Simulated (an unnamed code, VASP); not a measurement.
**One calculation of ScSi2, two programs**

```
CELL_PARAMETERS angstrom
3.58680 0.00000 0.00000
-1.79340 3.10626 0.00000
0.00000 0.00000 3.87000
ATOMIC_POSITIONS crystal
Sc 0.00000 0.00000 0.00000
Si 0.33333 0.66667 0.50000
Si 0.66667 0.33333 0.50000
```

Change from the starting cell: equal xx and yy strain of -2 %.

Alike in both runs: task single point; functional PBEsol; k mesh 13 × 13 × 11; occupations fermi-dirac, width 0.05 eV; no spin polarisation.

|  | VASP | unnamed code |
| --- | --- | --- |
| version | VASP 6.6.1 | unnamed code |
| potentials or method | VASP PAW PBE potentials, release 64 (Sc_sv, Si), cutoff 520 eV | all-electron LAPW, scalar-relativistic |

VASP gave:

```
pressure (GPa)                                                : 32.1
traceless stress, the component that is largest in VASP (GPa) : -32.24
```

What did the unnamed code give for the same quantities?

Pressure (GPa): 31.6; traceless stress, the component that is largest in VASP (GPa): -32.07.

VASP's potentials were made for PBE, not for PBEsol. Both programs put the cell under a high pressure, so it lies far from rest at this level. The unnamed code ran all-electron here, and VASP with PAW potentials.

How long it took:

|  | VASP | unnamed code |
| --- | --- | --- |
| wall time | not given | 46 s |
| run on | 1 core | 1 thread |
| processor | Intel Xeon 8259CL | Arm Neoverse V1 |
| launch command | `mpirun -np 1 vasp_std > vasp.out` | `dft run input.yaml --threads 1 --pin off --max-ram 4096MiB --backend cpu --events-out ev --progress --plain --runs-dir out` |

Each time is that of a single run on a host shared with other jobs, which can slow it. A time includes anything else that the run computed. The unnamed code was a development build. These times show the scale of the cost.
